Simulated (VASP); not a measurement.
Runs of VASP 6.6.1 on MnS. The structure is that of space group Fm-3m (No. 225), or close to it. The cells are those of the table. 

```tsv
task	cell	k mesh for the DOS	occupations for the DOS	gap on the mesh (eV)	pressure (GPa)
single point	a = 3.556 Å, angles 60.0°, 2 atoms	-	-	none	-19.8
single point	a = 3.273 Å, angles 60.0°, 2 atoms	-	-	none	(b)
single point	a = 3.315 Å, angles 60.0°, 2 atoms	-	-	none	0.6
single point	a = 3.361 Å, angles 60.0°, 2 atoms	-	-	none	(a)
single point	a = 3.318 Å, angles 60.0°, 2 atoms	-	-	none	0.2
single point	a = 3.340 Å, angles 60.0°, 2 atoms	-	-	none	-2.8
single point	a = 3.295 Å, angles 60.0°, 2 atoms	-	-	none	3.4
```

Alike in all rows: level PBE; potentials or basis VASP PAW PBE potentials, release 64 (Mn_pv, S); no spin polarisation; k mesh 12 × 12 × 12; cutoff (eV) 520; smearing gaussian 0.05 eV.

Fill in the values left out.

(a) -5.3; (b) 7.1.

Caveats: the run has no spin polarisation; semilocal functionals often make such compounds metallic where correlation or magnetic order opens a gap, which also shifts bond lengths.

A gap of «none» marks levels without a gap at the run's occupations.

Timing: 7 timed runs behind this (PBE single point; inputs of 2 atoms) took 22 to 58 s of wall time each (median 45 s), on one MPI rank of Intel Xeon Platinum 8259CL (Skylake/Cascade Lake). Launch command: `mpirun -np 1 vasp_std > vasp.out`. The hosts were shared, so the times are rough.
